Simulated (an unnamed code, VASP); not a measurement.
**One calculation of ZnCu2SnS4, two programs**

```
CELL_PARAMETERS angstrom
-2.67964 2.67964 5.35663
2.67964 -2.67964 5.35663
2.67964 2.67964 -5.35663
ATOMIC_POSITIONS crystal
Cu 0.00000 0.00000 0.00000
Cu 0.75000 0.25000 0.50000
Zn 0.25000 0.75000 0.50000
Sn 0.50000 0.50000 0.00000
S 0.10658 0.62870 0.99354
S 0.37130 0.36484 0.47788
S 0.63516 0.11304 0.00646
S 0.88696 0.89342 0.52212
```

Alike in both runs: task single point; functional r2SCAN; k mesh 6 × 6 × 6; no spin polarisation.

```csv
,VASP,unnamed code
version,VASP 6.6.1,unnamed code
potentials or method,"VASP PAW PBE potentials, release 64 (Cu, Zn, Sn_d, S)","plane waves, PAW"
plane-wave cutoff (eV),520,500
occupations,"gaussian, width 0.01 eV",fixed
valence electrons in the cell,72,88
```

The unnamed code gave:

| Item | Value |
| --- | --- |
| gap on the k mesh at the Fermi level (eV) | 0.60 |
| pressure (GPa) | 2.6 |
| rms of the force components (eV/Å) | 0.036 |

Question: Estimate VASP's values.

Answer: gap on the k mesh at the Fermi level (eV): 0.63; pressure (GPa): 2.6; rms of the force components (eV/Å): 0.028.

VASP's potentials were made for PBE, not for r2SCAN. Atom by atom the forces differ by 0.008 eV/Å (rms over components). VASP's potentials hold 72 valence electrons a cell and the unnamed code's 88, so a difference there can come from the potentials and not from the codes.

Time and hardware:

|  | VASP | unnamed code |
| --- | --- | --- |
| wall time | not given | 28 s |
| run on | 1 core | 2 threads |
| processor | Intel Xeon 8259CL | Arm Neoverse V2 |
| launch command | `mpirun -np 1 vasp_std > vasp.out` | `dft run input.yaml --threads 2 --pin off --max-ram 3686MiB --backend cpu --events-out ev --progress --plain --runs-dir out` |

Each time is that of a single run on a shared host, so it is rough. A time includes anything else that the run computed. The unnamed code was a development build. These times show the scale of the cost.
